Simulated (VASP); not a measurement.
# La2GdMg3Ga3 (a cell with a defect) in VASP: single point with PBEsol

Aim: the single point of La2GdMg3Ga3 (a cell with a defect) with PBEsol.

Everything below comes from runs of VASP 6.6.1. Logs are shortened: lines on timing, memory, paths and dates and some standing lists are left out, and cuts for length are marked.

## (1) The cell of the first run

The cell holds a defect, 9 atoms: a = 7.691 Å, b = 7.705 Å, c = 4.547 Å, α = 89.18°, β = 90.61°, γ = 120.85°.

## (2) Single point, PBEsol, collinear spin, ferromagnetic start

INCAR

```
ALGO = Normal
EDIFF = 1E-6
ENCUT = 520
GGA = PS
ISIF = 2
ISMEAR = 0
ISPIN = 2
LASPH = T
LCHARG = F
LMAXMIX = 6
LORBIT = 11
LREAL = F
LWAVE = F
MAGMOM = 0 0 0 0 0 0 0 0 7
NBANDS = 56
NELM = 150
PREC = Accurate
SIGMA = 0.0101
```

KPOINTS

```
Automatic mesh
0
Gamma
  3 3 4
  0 0.5 0
```

POSCAR

```
La2GdMg3Ga3
1.0
    7.6907590000     -0.0610050000     -0.0403740000
   -3.8982110000      6.6460110000      0.0543260000
   -0.0244090000      0.0238320000      4.5467860000
Ga Mg La Gd
3 3 2 1
Direct
    0.3278080000      0.6332580000      0.4781810000
    0.6634230000      0.2839540000      0.4487940000
    0.9673900000      0.9937510000      0.9987350000
    0.2757770000      0.0267510000      0.5301640000
    0.7808220000      0.7357900000      0.5370430000
    0.0452580000      0.2942270000      0.4651150000
    0.5625340000      0.0074820000      0.9195990000
    0.0368740000      0.5889710000      0.9648000000
    0.5221550000      0.4756000000      0.0053510000
```

Potentials or basis: VASP PAW PBE potentials, release 64 (Ga_d, Mg, La, Gd).

Run with:

```
cat potpaw_PBE.64/Ga_d/POTCAR potpaw_PBE.64/Mg/POTCAR potpaw_PBE.64/La/POTCAR potpaw_PBE.64/Gd/POTCAR > POTCAR
mpirun -np 1 vasp_std > vasp.out
```

OUTCAR:

```text
EDIFF = 1E-6
   ENCUT = 520
   GGA = PS
   ISIF = 2
   ISMEAR = 0
   ISPIN = 2
   LASPH = T
   LORBIT = 11
   LREAL = F
   NELM = 150
   PREC = Accurate

 ion  position               nearest neighbor table
   1  0.328  0.633  0.478-   6 2.39   8 3.05   8 3.11   5 3.16   9 3.22   7 3.22   4 3.27
   2  0.663  0.284  0.449-   4 2.63   7 2.82   6 2.90   9 2.99   7 3.06   5 3.15
   3  0.967  0.994  0.999-   5 2.75   6 2.98   5 3.00   4 3.12   6 3.17   7 3.19   4 3.29
   4  0.276  0.027  0.530-   2 2.63   7 2.88   3 3.12   1 3.27   5 3.28   3 3.29   6 3.35   8 3.49
                             7 3.62
   5  0.781  0.736  0.537-   3 2.75   9 2.90   3 3.00   9 3.13   2 3.15   1 3.16   4 3.28   8 3.33

   6  0.045  0.294  0.465-   1 2.39   2 2.90   3 2.98   3 3.17   8 3.22   8 3.26   4 3.35
   7  0.563  0.007  0.920-   2 2.82   4 2.88   2 3.06   3 3.19   1 3.22   4 3.62   8 3.66
   8  0.037  0.589  0.965-   1 3.05   1 3.11   6 3.22   6 3.26   5 3.33   4 3.49   9 3.60   7 3.66

   9  0.522  0.476  0.005-   5 2.90   2 2.99   5 3.13   1 3.22   8 3.60

  LATTYP: Found a triclinic cell.
 ALAT       =     7.7050932848
 B/A-ratio  =     0.9862403065
 C/A-ratio  =     0.5901179657
 COS(alpha) =     0.0036986884
 COS(beta)  =     0.0142873266
 COS(gamma) =     0.4949590182

  Lattice vectors:

 A1 = (   3.8982110000,  -6.6460110000,  -0.0543260000)
 A2 = (  -3.7925480000,  -6.5850060000,  -0.0139520000)
 A3 = (   0.0244090000,  -0.0238320000,  -4.5467860000)

Analysis of symmetry for initial positions (statically):
=====================================================================
 Subroutine PRICEL returns:
 Original cell was already a primitive cell.

 Routine SETGRP: Setting up the symmetry group for a
 triclinic supercell.

 Subroutine GETGRP returns: Found  1 space group operations
 (whereof  1 operations were pure point group operations)
 out of a pool of  2 trial point group operations.

The static configuration has the point symmetry C_1 .

Analysis of symmetry for dynamics (positions and initial velocities):
=====================================================================
 Subroutine PRICEL returns:
 Original cell was already a primitive cell.

 Routine SETGRP: Setting up the symmetry group for a
 triclinic supercell.

 Subroutine GETGRP returns: Found  1 space group operations
 (whereof  1 operations were pure point group operations)
 out of a pool of  2 trial point group operations.

The dynamic configuration has the point symmetry C_1 .

[... 169 lines left out ...]
 E-fermi :   4.7276     XC(G=0):  -9.7274

 val. band max:        4.7206598841   @ k =   0.0000   0.5000  -0.0000
 cond. band min:       4.7361687202   @ k =   0.3333   0.5000   0.0000
 fundamental gap:      0.0155088361
 Fermi energy:         4.7276491353

 spin component 1

 k-point     1 :       0.0000    0.1667   -0.0000
  band No.  band energies     occupation
      1     -40.5867      1.00000
      2     -27.9273      1.00000
      3     -27.7978      1.00000
      4     -18.0810      1.00000
      5     -17.9768      1.00000
      6     -17.9166      1.00000
[... 1072 lines left out ...]
     53       6.5173      0.00000
     54       6.6175      0.00000
 Fermi energy:         4.7276491353

 spin component 2

 k-point     1 :       0.0000    0.1667   -0.0000
  band No.  band energies     occupation
      1     -37.4469      1.00000
      2     -27.9327      1.00000
      3     -27.8020      1.00000
      4     -15.8502      1.00000
      5     -15.7096      1.00000
      6     -15.6485      1.00000
[... 1072 lines left out ...]
     53       6.5727      0.00000
     54       6.6397      0.00000
 [bands above 54 left out]

------------------------ aborting loop because EDIFF is reached ----------------------------------------

  FORCE on cell =-STRESS in cart. coord.  units (eV):
  Direction    XX          YY          ZZ          XY          YZ          ZX
  --------------------------------------------------------------------------------------
  -------------------------------------------------------------------------------------
  Total       -1.8862633     -0.3568495      1.7008725      1.7361030     -2.9986898      2.7261067
  in kB      -13.0655371     -2.4717816     11.7813948     12.0254248    -20.7709563     18.8828607
  external PRESSURE =      -1.2519746 kB  Pullay stress =       0.0000000 kB

 VOLUME and BASIS-vectors are now :
 -----------------------------------------------------------------------------
  energy-cutoff  :      520.00
  volume of cell :      231.31
      direct lattice vectors                 reciprocal lattice vectors
     7.690759000 -0.061005000 -0.040374000     0.130635534  0.076621690  0.000299692
    -3.898211000  6.646011000  0.054326000     0.001195020  0.151173559 -0.000785962
    -0.024409000  0.023832000  4.546786000     0.001145723 -0.001125879  0.219947628

 POSITION                                       TOTAL-FORCE (eV/Angst)
 -----------------------------------------------------------------------------------
      0.04085      4.20004      2.19535         1.186510      1.850401     -0.009243
      3.98436      1.85738      2.02921         0.295473      1.956441     -0.189508
      3.54173      6.56927      4.55596         0.623949      0.123004      0.172387
      2.00371      0.17360      2.40086        -1.626870     -0.280509     -1.074355
      3.12374      4.85523      2.45027        -0.001142      0.952671     -1.121363
     -0.81024      1.96376      2.12894        -0.302324     -2.413150      0.081389
      4.27470      0.03732      4.15891         1.715704     -1.134354      1.632820
     -2.03589      3.93505      4.41725        -0.512931     -0.236910      0.406744
      2.16165      3.12912      0.02909        -1.378369     -0.817594      0.101129
 -----------------------------------------------------------------------------------
    total drift:                                0.000479      0.001667     -0.000265

  FREE ENERGIE OF THE ION-ELECTRON SYSTEM (eV)
  ---------------------------------------------------
  free  energy   TOTEN  =       -39.7529641251 eV

  energy  without entropy=      -39.7528066022  energy(sigma->0) =      -39.75288536

 total charge

# of ion       s       p       d       f       tot
--------------------------------------------------
    1        0.967   0.813   9.915   0.000  11.696
    2        0.971   0.836   9.918   0.000  11.725
    3        0.951   0.682   9.914   0.000  11.548
    4        0.218   0.135   0.014   0.000   0.367
    5        0.227   0.138   0.013   0.000   0.378
    6        0.216   0.146   0.017   0.000   0.379
    7        2.056   5.597   0.845   0.111   8.608
    8        2.053   5.594   0.808   0.098   8.553
    9        2.043   5.574   0.519   7.031  15.166
--------------------------------------------------
tot          9.702  19.516  31.963   7.240  68.420

 magnetization (x)

# of ion       s       p       d       f       tot
--------------------------------------------------
    1       -0.003  -0.005   0.001   0.000  -0.007
    2       -0.003  -0.006   0.002   0.000  -0.007
    3       -0.003  -0.008   0.000   0.000  -0.010
    4       -0.002  -0.001  -0.000   0.000  -0.003
    5       -0.001   0.003   0.001   0.000   0.003
    6       -0.001  -0.001  -0.000   0.000  -0.003
    7       -0.002   0.002  -0.002  -0.002  -0.004
    8       -0.001   0.001  -0.009  -0.001  -0.009
    9        0.003  -0.068   0.139   6.768   6.841
--------------------------------------------------
tot         -0.014  -0.083   0.132   6.765   6.800
```

OSZICAR:

```text
N       E                     dE             d eps       ncg     rms          rms(c)
DAV:   1     0.806067735656E+03    0.80607E+03   -0.32390E+04  5552   0.446E+03
DAV:   2     0.195073095509E+03   -0.61099E+03   -0.56235E+03  6168   0.586E+02
DAV:   3    -0.381287622623E+01   -0.19889E+03   -0.19353E+03  6120   0.283E+02
DAV:   4    -0.336830025585E+02   -0.29870E+02   -0.29041E+02  7032   0.959E+01
[... 12 lines left out ...]
DAV: 104    -0.397530108745E+02    0.25131E-04   -0.17867E-05  5792   0.660E-02    0.369E-01
DAV: 105    -0.397529930225E+02    0.17852E-04   -0.17066E-05  5672   0.559E-02    0.279E-01
DAV: 106    -0.397529600225E+02    0.33000E-04   -0.11876E-04  5536   0.191E-01    0.149E-01
DAV: 107    -0.397529638824E+02   -0.38599E-05   -0.40599E-05  6472   0.280E-02    0.366E-02
DAV: 108    -0.397529641251E+02   -0.24271E-06   -0.24834E-06  4920   0.133E-02
   1 F= -.39752964E+02 E0= -.39752885E+02  d E =-.157523E-03  mag=     7.1578
```

stdout:

```text
POSCAR found type information on POSCAR GaMgLaGd
 POSCAR found :  4 types and       9 ions
 scaLAPACK will be used
 -----------------------------------------------------------------------------
|                                                                             |
|                                                                             |
|     You enforced a specific xc type in the INCAR file but a different       |
|     I HOPE YOU KNOW WHAT YOU ARE DOING!                                     |
|                                                                             |
 -----------------------------------------------------------------------------

 LDA part: xc-table for (Slater+PW92), standard interpolation
 POSCAR, INCAR and KPOINTS ok, starting setup
 FFT: planning ... GRIDC
 FFT: planning ... GRID_SOFT
 FFT: planning ... GRID
 WAVECAR not read
 entering main loop
```

Run time: 46 min. Hardware: 1 thread of AMD EPYC 9R45 (Zen 5), shared host; peak memory 0.73 GiB.

What came out:

* Free energy: -39.7530 eV
* Pressure: -0.1 GPa
* Largest force: 2.626 eV/Å
* Net moment: 7.16 μB per cell
* Site moments: Ga -0.01; Mg -0.00, +0.00 (each value once); La -0.00, -0.01; Gd +6.84 μB
* Valence electrons inside the program's atomic spheres: Ga 11.70, 11.72, 11.55; Mg 0.37, 0.38 (each value once); La 8.61, 8.55; Gd 15.17

Forces in eV/Å, atoms in the order of the input:
```
Ga   1.187  1.850 -0.009
Ga   0.295  1.956 -0.190
Ga   0.624  0.123  0.172
Mg  -1.627 -0.281 -1.074
Mg  -0.001  0.953 -1.121
Mg  -0.302 -2.413  0.081
La   1.716 -1.134  1.633
La  -0.513 -0.237  0.407
Gd  -1.378 -0.818  0.101
```

Levels at points of the mesh, in eV from the Fermi level:
Spin up:
```
           k point  band 43  band 44  band 45  band 46  band 47  band 48  band 49  band 50
(0.00, 0.50, 0.00)    -0.61    -0.56    -0.39    -0.22    -0.01     0.03     0.69     1.18
(0.00, 0.50, 0.50)    -1.11    -0.91    -0.82    -0.63     0.23     0.77     0.83     1.12
```
Spin down:
```csv
k point,band 36,band 37,band 38,band 39,band 40,band 41,band 42,band 43
"(0.00, 0.50, 0.00)",-0.53,-0.50,-0.30,-0.12,-0.03,0.14,0.41,0.42
"(0.00, 0.50, 0.50)",-1.04,-0.81,-0.75,-0.54,0.22,0.32,0.40,0.44
```

Caveat: the PAW data sets were made with another functional, which shifts forces and pressure a little; spin-orbit coupling is left out, which moves the levels of the heavy elements; semilocal functionals describe open f shells poorly, which spoils levels, moments and volumes.
